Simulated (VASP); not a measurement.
# S (Fddd) in VASP: notebook

S is run at these levels: r2SCAN; tasks: single point.

Everything below comes from runs of VASP 6.6.1. Logs are shortened: lines on timing, memory, paths and dates and some standing lists are left out, and cuts for length are marked.

## (1) The cell of the first run

Symmetry: Fddd, No. 70, orthorhombic system. Conventional cell: a = 11.690 Å, b = 14.501 Å, c = 25.309 Å, α = 90.00°, β = 90.00°, γ = 90.00°. Within 2.7 Å of S (site symmetry 1) lie 2 S at 2.06 Å. S (site symmetry 1) has 2 S at 2.06 Å within 2.7 Å. Within 2.7 Å of S (site symmetry 1) lie 2 S at 2.06 Å. S (site symmetry 1) has 2 S at 2.06 Å within 2.7 Å.

## (2) Single point, r2SCAN

File POSCAR:

```
S
1.0
    0.0000000000      7.2502648985     12.6543602879
    5.8447799522      0.0000000000     12.6543602879
    5.8447799522      7.2502648985      0.0000000000
S
32
Direct
    0.0831137172      0.2596059150      0.2784072613
    0.3788731064      0.2784072613      0.2596059150
    0.2784072613      0.3788731064      0.0831137172
    0.2596059150      0.0831137172      0.3788731064
    0.1668862828      0.9903940850      0.9715927387
    0.8711268936      0.9715927387      0.9903940850
    0.9715927387      0.8711268936      0.1668862828
    0.9903940850      0.1668862828      0.8711268936
    0.3208572705      0.4389781497      0.3654239818
    0.8747405980      0.3654239818      0.4389781497
    0.3654239818      0.8747405980      0.3208572705
    0.4389781497      0.3208572705      0.8747405980
    0.9291427295      0.8110218503      0.8845760182
    0.3752594020      0.8845760182      0.8110218503
    0.8845760182      0.3752594020      0.9291427295
    0.8110218503      0.9291427295      0.3752594020
    0.5012158387      0.4009483585      0.2731402995
    0.8246955033      0.2731402995      0.4009483585
    0.2731402995      0.8246955033      0.5012158387
    0.4009483585      0.5012158387      0.8246955033
    0.7487841613      0.8490516415      0.9768597005
    0.4253044967      0.9768597005      0.8490516415
    0.9768597005      0.4253044967      0.7487841613
    0.8490516415      0.7487841613      0.4253044967
    0.4490251289      0.5560305615      0.1061555695
    0.8887887401      0.1061555695      0.5560305615
    0.1061555695      0.8887887401      0.4490251289
    0.5560305615      0.4490251289      0.8887887401
    0.8009748711      0.6939694385      0.1438444305
    0.3612112599      0.1438444305      0.6939694385
    0.1438444305      0.3612112599      0.8009748711
    0.6939694385      0.8009748711      0.3612112599
```

File INCAR.step1:

```
SYSTEM = S
PREC = Accurate
ENCUT = 520
ISMEAR = 0
SIGMA = 0.05
LREAL = Auto
LASPH = .TRUE.
NELM = 100
NBANDS = 118
GGA = PE
ALGO = Normal
EDIFF = 1E-4
LWAVE = .TRUE.
LCHARG = .FALSE.
LUSENCCL = .FALSE.
```

File INCAR.step2:

```
SYSTEM = S
PREC = Accurate
ENCUT = 520
EDIFF = 1E-6
ISMEAR = 0
SIGMA = 0.05
LREAL = Auto
LASPH = .TRUE.
NELM = 100
ALGO = Normal
ISIF = 2
LWAVE = .FALSE.
LCHARG = .FALSE.
METAGGA = R2SCAN
LMIXTAU = .TRUE.
NBANDS = 118
ISTART = 1
LUSENCCL = .FALSE.
```

File KPOINTS:

```
Automatic mesh
0
G
  4 4 4
  0 0 0
```

Potentials or basis: VASP PAW PBE potentials, release 64 (S).

Launch:

```sh
$ cat potpaw_PBE.64/S/POTCAR > POTCAR
$ cp INCAR.step1 INCAR
$ mpirun -np 1 vasp_std > vasp.out
$ cp INCAR.step2 INCAR
$ mpirun -np 1 vasp_std > vasp.out
```

OUTCAR:

```text
SYSTEM = S
   PREC = Accurate
   ENCUT = 520
   EDIFF = 1E-6
   ISMEAR = 0
   LREAL = Auto
   LASPH = .TRUE.
   NELM = 100
   ISIF = 2
   METAGGA = R2SCAN
   ISTART = 1

 ion  position               nearest neighbor table
   1  0.083  0.260  0.278-  10 2.06   4 2.06
   2  0.379  0.278  0.260-   9 2.06   3 2.06
   3  0.278  0.379  0.083-  12 2.06   2 2.06
   4  0.260  0.083  0.379-  11 2.06   1 2.06
   5  0.167  0.990  0.972-  14 2.06   8 2.06
   6  0.871  0.972  0.990-  13 2.06   7 2.06
[... 24 lines left out ...]
  31  0.144  0.361  0.801-  23 2.06  30 2.06
  32  0.694  0.801  0.361-  24 2.06  29 2.06

  LATTYP: Found a face centered orthorhombic cell.
 ALAT       =    11.6895599044
 B/A-ratio  =     1.2404684108
 C/A-ratio  =     2.1650704374

  Lattice vectors:

 A1 = (   0.0000000000,   7.2502648985,  12.6543602879)
 A2 = (   5.8447799522,   0.0000000000,  12.6543602879)
 A3 = (   5.8447799522,   7.2502648985,   0.0000000000)

Analysis of symmetry for initial positions (statically):
=====================================================================
 Subroutine PRICEL returns:
 Original cell was already a primitive cell.

 Routine SETGRP: Setting up the symmetry group for a
 face centered orthorhombic supercell.

 Subroutine GETGRP returns: Found  8 space group operations
 (whereof  4 operations were pure point group operations)
 out of a pool of  8 trial point group operations.

The static configuration has the point symmetry D_2 .
 The point group associated with its full space group is D_2h.

Analysis of symmetry for dynamics (positions and initial velocities):
=====================================================================
 Subroutine PRICEL returns:
 Original cell was already a primitive cell.

 Routine SETGRP: Setting up the symmetry group for a
 face centered orthorhombic supercell.

 Subroutine GETGRP returns: Found  8 space group operations
 (whereof  4 operations were pure point group operations)
 out of a pool of  8 trial point group operations.

The dynamic configuration has the point symmetry D_2 .
 The point group associated with its full space group is D_2h.

 Subroutine INISYM returns: Found  8 space group operations
 (whereof  4 operations are pure point group operations),
 and found     1 'primitive' translations

----------------------------------------------------------------------------------------

                                     Primitive cell

  volume of cell :    1072.4875

  direct lattice vectors                    reciprocal lattice vectors
     0.000000000  7.250264899 12.654360288    -0.085546420  0.068962997  0.039512072
     5.844779952  0.000000000 12.654360288     0.085546420 -0.068962997  0.039512072
     5.844779952  7.250264899  0.000000000     0.085546420  0.068962997 -0.039512072

  length of vectors
    14.584209797 13.938948561  9.312775837     0.116770240  0.116770240  0.116770240

  position of ions in fractional coordinates (direct lattice)
     0.083113717  0.259605915  0.278407261
     0.378873106  0.278407261  0.259605915
     0.278407261  0.378873106  0.083113717
     0.259605915  0.083113717  0.378873106
     0.166886283  0.990394085  0.971592739
     0.871126894  0.971592739  0.990394085
[... 24 lines left out ...]
     0.143844431  0.361211260  0.800974871
     0.693969438  0.800974871  0.361211260

  ion indices of the primitive-cell ions
   primitive index   ion index
                 1           1
                 2           2
                 3           3
                 4           4
                 5           5
                 6           6
[... 24 lines left out ...]
                31          31
                32          32

----------------------------------------------------------------------------------------

 KPOINTS: Automatic mesh

Automatic generation of k-mesh.
 Grid dimensions read from file:
 generate k-points for:    4    4    4

 Generating k-lattice:

  Cartesian coordinates                     Fractional coordinates (reciprocal lattice)
    -0.021386605  0.017240749  0.009878018     0.250000000  0.000000000  0.000000000
     0.021386605 -0.017240749  0.009878018    -0.000000000  0.250000000 -0.000000000
     0.021386605  0.017240749 -0.009878018     0.000000000  0.000000000  0.250000000

  Length of vectors
     0.029192560  0.029192560  0.029192560

  Shift w.r.t. Gamma in fractional coordinates (k-lattice)
     0.000000000  0.000000000  0.000000000

 Subroutine IBZKPT returns following result:
 ===========================================

 Found     18 irreducible k-points:

 Following reciprocal coordinates:
            Coordinates               Weight
  0.000000  0.000000  0.000000      1.000000
  0.250000  0.000000  0.000000      8.000000
  0.500000  0.000000  0.000000      4.000000
  0.250000  0.250000  0.000000      2.000000
  0.500000  0.250000  0.000000      8.000000
 -0.250000  0.250000  0.000000      4.000000
[... 10 lines left out ...]
 -0.250000  0.250000  0.500000      2.000000
  0.000000  0.500000  0.500000      1.000000
   k-points           NKPTS =     18   k-points in BZ     NKDIM =     18   number of bands    NBANDS=    118
   number of dos      NEDOS =    301   number of ions     NIONS =     32
   total plane-waves  NPLWV = 816480
   dimension x,y,z NGX =   108 NGY =  108 NGZ =   70
   dimension x,y,z NGXF=   216 NGYF=  216 NGZF=  140
   ions per type =              32
   NGX,Y,Z   is equivalent  to a cutoff of  12.31, 12.88, 12.50 a.u.
   NGXF,Y,Z  is equivalent  to a cutoff of  24.62, 25.76, 24.99 a.u.
 SYSTEM =  S
   PREC   = accura    normal or accurate (medium, high low for compatibility)
   ISTART =      1    job   : 0-new  1-cont  2-samecut
   ICHARG =      0    charge: 1-file 2-atom 10-const
   ISPIN  =      1    spin polarized calculation?
   LNONCOLLINEAR =      F non collinear calculations
   LSORBIT =      F    spin-orbit coupling
   LASPH  =      T    aspherical Exc in radial PAW
   ENCUT  =  520.0 eV  38.22 Ry    6.18 a.u.  27.12 25.92 17.32*2*pi/ulx,y,z
   NELM   =    100;   NELMIN=  2; NELMDL=  0     # of ELM steps
   EDIFF  = 0.1E-05   stopping-criterion for ELM
   LREAL  =      T    real-space projection
   EDIFFG = 0.1E-04   stopping-criterion for IOM
   NSW    =      0    number of steps for IOM
   IBRION =     -1    ionic relax: 0-MD 1-quasi-New 2-CG
   NFREE  =      0    steps in history (QN), initial steepest desc. (CG)
   ISIF   =      2    stress and relaxation
   ISYM   =      2    0-nonsym 1-usesym 2-fastsym
   POTIM  = 0.5000    time-step for ionic-motion
   TEBEG  =    0.0;   TEEND  =   0.0 temperature during run
   PSTRESS=    0.0 pullay stress
   NELECT =     192.0000    total number of electrons
   NUPDOWN=      -1.0000    fix difference up-down
   EMIN   =  10.00;   EMAX   =-10.00  energy-range for DOS
   EFERMI =   0.00;   METHOD = LEGACY
   ISMEAR =     0;   SIGMA  =   0.05  broadening in eV -4-tet -1-fermi 0-gaus
   EFERMI_NEDOS =   21; number of points for ismear=-14 and -15
   IALGO  =     38    algorithm
   IMIX   =      4    mixing-type and parameters
     AMIX     =   0.40;   BMIX     =  1.00
     AMIX_MAG =   1.60;   BMIX_MAG =  1.00
  volume/ion in A,a.u.               =      33.52       226.17
  Fermi-wavevector in a.u.,A,eV,Ry     =   0.922666  1.743586 11.582809  0.851312
  Thomas-Fermi vector in A             =   2.048218
   LORBIT       =      0    0 simple, 1 ext, 2 COOP (PROOUT), +10 PAW based schemes
   METAGGA = R2SCAN    functional components
   LHFCALC =     F    Hartree Fock is set to
   AEXX    =    0.0000 exact exchange contribution
   IVDW    =     0    specifies the selected vdW correction
   LEPSILON=     F    determine dielectric tensor
   LRPA    =     F    only Hartree local field effects (RPA)
 non-spin polarized calculation
 Gauss-broadening in eV      SIGMA  =   0.05
  energy-cutoff  :      520.00
  volume of cell :     1072.49
 maximum number of plane-waves:     28906
   NGX = 55   NGY = 51   NGZ = 35

 number of electron     192.0000004 magnetization

 Free energy of the ion-electron system (eV)
  ---------------------------------------------------
  ext. energy  EPLUGINS =         0.00000000
  ---------------------------------------------------
  free energy    TOTEN  =      -256.76630839 eV

  energy without entropy =     -256.76630839  energy(sigma->0) =     -256.76630839

 E-fermi :  -0.1275     XC(G=0):  -7.2963

 val. band max:       -0.3605083937   @ k =   0.0000   0.0000   0.0000
 cond. band min:       2.5689672621   @ k =   0.0000   0.5000   0.5000
 fundamental gap:      2.9294756558
 Fermi energy:        -0.1275049997

 k-point     1 :       0.0000    0.0000    0.0000
  band No.  band energies     occupation
      1     -17.1163      2.00000
      2     -17.0624      2.00000
      3     -17.0579      2.00000
      4     -17.0573      2.00000
      5     -16.2603      2.00000
      6     -16.2447      2.00000
[... 100 lines left out ...]
    107       3.2074      0.00000
    108       3.2209      0.00000

 k-point     2 :       0.2500    0.0000    0.0000
  band No.  band energies     occupation
      1     -17.1074      2.00000
      2     -17.0669      2.00000
      3     -17.0624      2.00000
      4     -17.0565      2.00000
      5     -16.2550      2.00000
      6     -16.2455      2.00000
[... 1768 lines left out ...]
 k-point    18 :       0.0000    0.5000    0.5000
  band No.  band energies     occupation
      1     -17.0758      2.00000
      2     -17.0758      2.00000
      3     -17.0691      2.00000
      4     -17.0691      2.00000
      5     -16.2505      2.00000
      6     -16.2505      2.00000
[... 100 lines left out ...]
    107       3.3090      0.00000
    108       3.3090      0.00000
 [bands above 108 left out]

------------------------ aborting loop because EDIFF is reached ----------------------------------------

  FORCE on cell =-STRESS in cart. coord.  units (eV):
  Direction    XX          YY          ZZ          XY          YZ          ZX
  --------------------------------------------------------------------------------------
  -------------------------------------------------------------------------------------
  Total       -4.5770326     -4.7601164     -5.2566297      0.0000000      0.0000000      0.0000000
  in kB       -6.8375791     -7.1110859     -7.8528217      0.0000000      0.0000000      0.0000000
  external PRESSURE =      -7.2671622 kB  Pullay stress =       0.0000000 kB

 VOLUME and BASIS-vectors are now :
 -----------------------------------------------------------------------------
  energy-cutoff  :      520.00
  volume of cell :     1072.49
      direct lattice vectors                 reciprocal lattice vectors
     0.000000000  7.250264899 12.654360288    -0.085546420  0.068962997  0.039512072
     5.844779952  0.000000000 12.654360288     0.085546420 -0.068962997  0.039512072
     5.844779952  7.250264899  0.000000000     0.085546420  0.068962997 -0.039512072

 POSITION                                       TOTAL-FORCE (eV/Angst)
 -----------------------------------------------------------------------------------
      3.14457      2.62112      4.33690         0.037890      0.088152     -0.065759
      3.14457      4.62914      8.31746         0.037890     -0.088152      0.065759
      2.70021      2.62112      8.31746        -0.037890      0.088152      0.065759
      2.70021      4.62914      4.33690        -0.037890     -0.088152     -0.065759
     11.46738      8.25427     14.64464        -0.037890     -0.088152      0.065759
     11.46738     13.49652     23.31844        -0.037890      0.088152     -0.065759
[... 24 lines left out ...]
      6.79272      6.85019      6.39116        -0.079427     -0.027026     -0.065165
      6.79272      7.65034     18.91756        -0.079427      0.027026      0.065165
 -----------------------------------------------------------------------------------
    total drift:                                0.000004      0.000004      0.000006

  FREE ENERGIE OF THE ION-ELECTRON SYSTEM (eV)
  ---------------------------------------------------
  free  energy   TOTEN  =      -256.7663083923 eV

  energy  without entropy=     -256.7663083923  energy(sigma->0) =     -256.76630839
```

Wall time 14 min (1 × NVIDIA H100 80GB with 1 thread of AMD EPYC 7R13 (Zen 3), shared host); peak memory 3 GiB.

Results:

| Item | Value |
| --- | --- |
| Free energy | -256.7663 eV |
| Pressure | -0.7 GPa |
| Largest force | 0.116 eV/Å |
| Band gap on the k mesh | 2.93 eV (least direct gap 3.00 eV) |

Forces in eV/Å, atoms in the order of the input:
```
S    0.038  0.088 -0.066
S    0.038 -0.088  0.066
S   -0.038  0.088  0.066
S   -0.038 -0.088 -0.066
S   -0.038 -0.088  0.066
S   -0.038  0.088 -0.066
S    0.038 -0.088 -0.066
S    0.038  0.088  0.066
S   -0.112  0.011  0.020
S   -0.112 -0.011 -0.020
S    0.112  0.011 -0.020
S    0.112 -0.011  0.020
S    0.112 -0.011 -0.020
S    0.112  0.011  0.020
S   -0.112 -0.011  0.020
S   -0.112  0.011 -0.020
S    0.034 -0.108 -0.018
S    0.034  0.108  0.018
S   -0.034 -0.108  0.018
S   -0.034  0.108 -0.018
S   -0.034  0.108  0.018
S   -0.034 -0.108 -0.018
S    0.034  0.108 -0.018
S    0.034 -0.108  0.018
S   -0.079  0.027 -0.065
S   -0.079 -0.027  0.065
S    0.079  0.027  0.065
S    0.079 -0.027 -0.065
S    0.079 -0.027  0.065
S    0.079  0.027 -0.065
S   -0.079 -0.027 -0.065
S   -0.079  0.027  0.065
```

Levels at points of the mesh, in eV from the valence-band top:
```tsv
k point	band 94	band 95	band 96	band 97	band 98	band 99
(0.00, 0.00, 0.00)	-0.50	-0.17	0.00	3.00	3.00	3.00
(0.50, 0.00, 0.00)	-0.40	-0.38	-0.10	2.99	3.06	3.07
(0.50, 0.50, 0.00)	-0.53	-0.07	-0.07	3.04	3.04	3.12
(0.50, 0.00, 0.50)	-0.49	-0.29	-0.29	3.03	3.03	3.11
(0.00, 0.50, 0.50)	-0.46	-0.31	-0.31	2.93	2.93	3.03
```

Caveat: the PAW data sets were made with another functional, which shifts forces and pressure a little.

(Continued in part 2 of 3.)
